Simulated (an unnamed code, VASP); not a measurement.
# Two plane-wave programs on Cr

File INCAR:

```
PREC = Accurate
ENCUT = 520
EDIFF = 1E-6
ISMEAR = 0
SIGMA = 0.15
LREAL = F
LASPH = T
NELM = 60
ALGO = Normal
ISIF = 2
LWAVE = F
LCHARG = F
GGA = PE
NBANDS = 12
```

KPOINTS

```
regular mesh
0
Gamma
  24 24 24
```

Contents of POSCAR:

```
Cr
1.0
   -1.2977550000      1.4419500000      1.4419500000
    1.2977550000     -1.4419500000      1.4419500000
    1.2977550000      1.4419500000     -1.4419500000
Cr
1
Direct
    0.0000000000      0.0000000000      0.0000000000
```

Input for the unnamed code:

```yaml
crystal:
  lattice:
    - [-1.297755, 1.44195, 1.44195]
    - [1.297755, -1.44195, 1.44195]
    - [1.297755, 1.44195, -1.44195]
  atoms:
    - { symbol: Cr, position: [0.0, 0.0, 0.0] }
basis:
  ecutwfc: 420
kpoints:
  mp_grid: { grid: [24, 24, 24] }
hamiltonian:
  xc: pbe
scf:
  occupations: { method: gaussian, width: 0.15 }
output:
  forces: true
  stress: true
  eigenvalues: true
```

Change from the starting cell: strain -0.1000 x Voigt [1, 0, 0, 0, 0, 0], atoms carried along.

Alike in both runs: task single point; functional PBE; k mesh 24 × 24 × 24; occupations gaussian, width 0.15 eV; no spin polarisation.

```csv
,VASP,unnamed code
version,VASP 6.6.1,unnamed code
potentials or method,"VASP PAW PBE potentials, release 64 (Cr_pv)","scalar-relativistic, plane waves, PAW"
plane-wave cutoff (eV),520,420
valence electrons in the cell,12,14
```

```tsv
	VASP	unnamed code	unnamed code less VASP
gap on the k mesh at the Fermi level (eV)	none	none	-
pressure (GPa)	21.7	22.3	+0.57
traceless stress, the component that is largest in VASP (GPa)	27.58	27.80	+0.220
```

A gap of «none» marks a metal or a gap that the smearing closes. VASP's potentials hold 12 valence electrons a cell and the unnamed code's 14, so a difference there can come from the potentials and not from the codes.

Cost of the runs:

- unnamed code: 8.6 s of wall time on 1 thread (processor not recorded), started by `dft run input.yaml --threads 1 --pin off --max-ram 1228MiB --backend cpu --events-out ev --progress --plain --runs-dir out`.

Each run was timed once on a host shared with other jobs, which can slow it. A run may also have computed things that aren't shown. The unnamed code was a development build. These times show the scale of the cost.
